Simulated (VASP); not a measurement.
Wanted: the native input for a VASP 6.6.1 run.

* Task: relaxation of cell and atoms
* Functional: PBE
* Potentials or basis: VASP PAW PBE potentials, release 64 (Sc_sv, Si, Se)
* Cutoff: 600 eV
* k mesh: 10 × 10 × 10
* Occupations: gaussian, width 0.1 eV
* Spin: no spin polarisation
* Dipole correction: no
* Further INCAR settings: ALGO = Normal; EDIFF = 1e-06; IBRION = 2; EDIFFG = -0.01; NSW = 100; ISIF = 3

The structure of Sc2Si2Se lies in POSCAR:

```
Sc2Si2Se
1.0
   -2.6743810301      2.6743810301      5.6643901384
    2.6743810301     -2.6743810301      5.6643901384
    2.6743810301      2.6743810301     -5.6643901384
Sc Si Se
2 2 1
Direct
    0.2793738270      0.2793738270      0.0000000000
    0.7206261730      0.7206261730      0.0000000000
    0.7500000000      0.2500000000      0.5000000000
    0.2500000000      0.7500000000      0.5000000000
    0.5000000000      0.5000000000      0.0000000000
```

The cell was generated, and may not be a known phase.

One way to write it, as run:

INCAR

```
SYSTEM = Sc2Si2Se
PREC = Accurate
ENCUT = 600
EDIFF = 1E-6
ISMEAR = 0
SIGMA = 0.1
LREAL = .FALSE.
LASPH = .TRUE.
NELM = 60
ALGO = Normal
ISIF = 3
LWAVE = .FALSE.
LCHARG = .FALSE.
GGA = PE
IBRION = 2
NSW = 100
EDIFFG = -0.01
```

KPOINTS

```
Automatic mesh
0
G
  10 10 10
  0 0 0
```

Potentials or basis: VASP PAW PBE potentials, release 64 (Sc_sv, Si, Se).

Command:

```sh
$ cat potpaw_PBE.64/Sc_sv/POTCAR potpaw_PBE.64/Si/POTCAR potpaw_PBE.64/Se/POTCAR > POTCAR
$ mpirun -np 1 vasp_std > vasp.out
```

It gave:

| Property | Result |
| --- | --- |
| Relaxed volume | 32.45 Å³/atom |
| Relaxed cell | a = 6.815 Å, b = 6.815 Å, c = 6.815 Å, α = 133.77°, β = 133.77°, γ = 67.45° |
| Space group after relaxing (to 0.1 Å) | I4/mmm (No. 139) |
| Energy gained by relaxing | 0.0 meV/atom |
| Ionic steps | 3 |
| Pressure after relaxing | 0.0 GPa |
| Largest force after relaxing | 0.004 eV/Å |
| Band gap on the k mesh | zero (bands 18 and 19 overlap by 0.96 eV) |

Run time: 45 min on 1 thread of Intel Xeon 8259CL, on a shared host, peak memory 0.76 GiB.
